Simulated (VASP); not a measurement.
Wanted: the native input for a VASP 6.6.1 run.

| Quantity | Value |
| --- | --- |
| Task | single point |
| Functional | PBE |
| Dispersion | D3(BJ) |
| Potentials or basis | VASP PAW PBE potentials, release 64 (Si, C) |
| Cutoff | 520 eV |
| k mesh | 12 × 12 × 1 |
| Occupations | gaussian, width 0.04 eV |
| Spin | no spin polarisation |
| Dipole correction | yes |
| Further INCAR settings | ALGO = Normal; EDIFF = 1e-06; NBANDS = 11; NELMDL = -8 |

The structure of SiC lies in POSCAR:

```
SiC
1.0
    3.1488881738      0.0000000000      0.0000000000
   -1.5744440869      2.7270171522      0.0000000000
    0.0000000000      0.0000000000     18.2000000000
Si C
1 1
Direct
    0.3333333333      0.6666666667      0.6082126845
    0.6666666667      0.3333333333      0.6085074032
```

These files were run (other wordings do the same):

INCAR

```
ALGO = Normal
DIPOL = 0.5 0.5 0.608
EDIFF = 1E-6
ENCUT = 520
GGA = PE
GGA_COMPAT = False
IDIPOL = 3
ISIF = 2
ISMEAR = 0
IVDW = 12
LASPH = True
LCHARG = False
LDIPOL = True
LREAL = False
LWAVE = False
NBANDS = 11
NELM = 120
NELMDL = -8
PREC = Accurate
SIGMA = 0.04
```

KPOINTS

```
k-points
0
Gamma
  12 12 1
```

Potentials or basis: VASP PAW PBE potentials, release 64 (Si, C).

Launch:

```bash
$ cat potpaw_PBE.64/Si/POTCAR potpaw_PBE.64/C/POTCAR > POTCAR
$ mpirun -np 1 vasp_std > vasp.out
```

It gave:

```json
{"Largest force": "0.031 eV/Å", "Band gap on the k mesh": "2.39 eV", "Dispersion energy per atom": "-0.119 eV"}
```

Run time: 37 s on 1 thread of Intel(R) Xeon(R) Platinum 8259CL CPU @ 2.50GHz (Skylake/Cascade Lake), with other jobs on the host, peak memory 0.28 GiB.
